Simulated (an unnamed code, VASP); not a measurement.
# MgO: VASP beside the unnamed code

The input INCAR:

```
SYSTEM = MgO
ALGO = Normal ; EDIFF = 1E-6
ENCUT = 600 ; GGA = PS
GGA_COMPAT = .FALSE. ; ISIF = 2
ISMEAR = 0 ; LASPH = .TRUE.
LCHARG = .TRUE. ; LELF = .TRUE.
LREAL = .FALSE. ; LVHAR = .TRUE.
LWAVE = .FALSE. ; NBANDS = 26
NELM = 120 ; PREC = Accurate
SIGMA = 0.05
```

KPOINTS

```
k-points
0
G
  9 9 4
  0 0 0
```

POSCAR

```
MgO
1.0
    3.2960959901      0.0000000000      0.0000000000
   -1.6480479951      2.8545028607      0.0000000000
    0.0000000000      0.0000000000     10.5462303291
Mg O
4 4
Direct
    0.3312394360      0.6624788721      0.9695925587
   -0.0000390134     -0.0000780268      0.2209429155
   -0.0111723997     -0.0223447995      0.7209429155
    0.6664367033      0.3328734066      0.4695925587
    0.3505364165      0.7010728329      0.7799203897
    0.0008015854      0.0016031707      0.5295423161
    0.0026285782      0.0052571565      0.0295423161
    0.6665956320      0.3331912640      0.2799203897
```

Input for the unnamed code:

```yaml
crystal:
  lattice:
    - [3.2960959901, 0.0, 0.0]
    - [-1.6480479951, 2.8545028607, 0.0]
    - [0.0, 0.0, 10.5462303291]
  atoms:
    - { symbol: Mg, position: [0.331239436, 0.6624788721, 0.9695925587] }
    - { symbol: Mg, position: [-3.90134e-05, -7.80268e-05, 0.2209429155] }
    - { symbol: Mg, position: [-0.0111723997, -0.0223447995, 0.7209429155] }
    - { symbol: Mg, position: [0.6664367033, 0.3328734066, 0.4695925587] }
    - { symbol: O, position: [0.3505364165, 0.7010728329, 0.7799203897] }
    - { symbol: O, position: [0.0008015854, 0.0016031707, 0.5295423161] }
    - { symbol: O, position: [0.0026285782, 0.0052571565, 0.0295423161] }
    - { symbol: O, position: [0.666595632, 0.333191264, 0.2799203897] }
basis:
  ecutwfc: 520.0
kpoints:
  mp_grid: { grid: [9, 9, 4] }
hamiltonian:
  xc: pbesol
  pseudopotentials: { kind: paw, paw: { folder: soft_1 } }
scf:
  occupations: { method: gaussian, width: 0.05 }
output:
  forces: true
  stress: true
  eigenvalues: true
```

Change from the starting cell: mode 20 frozen in at +0.097 Å, equal normal strain along x, y and z +0.0125.

Alike in both runs: task single point; functional PBEsol; k mesh 9 × 9 × 4; occupations gaussian, width 0.05 eV; no spin polarisation.

|  | VASP | unnamed code |
| --- | --- | --- |
| version | VASP 6.6.1 | unnamed code |
| potentials or method | VASP PAW PBE potentials, release 64 (Mg, O) | scalar-relativistic, plane waves, PAW |
| plane-wave cutoff (eV) | 600 | 520 |
| valence electrons in the cell | 32 | 64 |

|  | VASP | unnamed code | unnamed code less VASP |
| --- | --- | --- | --- |
| gap on the k mesh at the Fermi level (eV) | 3.23 | 3.23 | +0.004 |
| least direct gap on the mesh (eV) | 3.23 | 3.23 | +0.004 |
| pressure (GPa) | -4.2 | -3.7 | +0.49 |
| traceless stress, the component that is largest in VASP (GPa) | 1.31 | 1.29 | -0.013 |
| rms of the force components (eV/Å) | 0.298 | 0.294 | -0.0038 |

VASP's potentials were made for PBE, not for PBEsol, and the unnamed code warns of the same on its side. Atom by atom the forces differ by 0.004 eV/Å (rms over components). VASP's potentials hold 32 valence electrons a cell and the unnamed code's 64, so a difference there can come from the potentials and not from the codes.

How long it took:

|  | VASP | unnamed code |
| --- | --- | --- |
| wall time | not given | 37 s |
| run on | 1 core | 2 threads |
| processor | virtual AMD Turin | Arm Neoverse N1 |
| launch command | `mpirun -np 1 vasp_std > vasp.out` | `dft run input.yaml --threads 2 --pin off --max-ram 4096MiB --backend cpu --events-out ev --progress --plain --runs-dir out` |

Each run was timed once on a shared host, so it is rough. A run may also have computed things that aren't shown. The unnamed code was a development build.
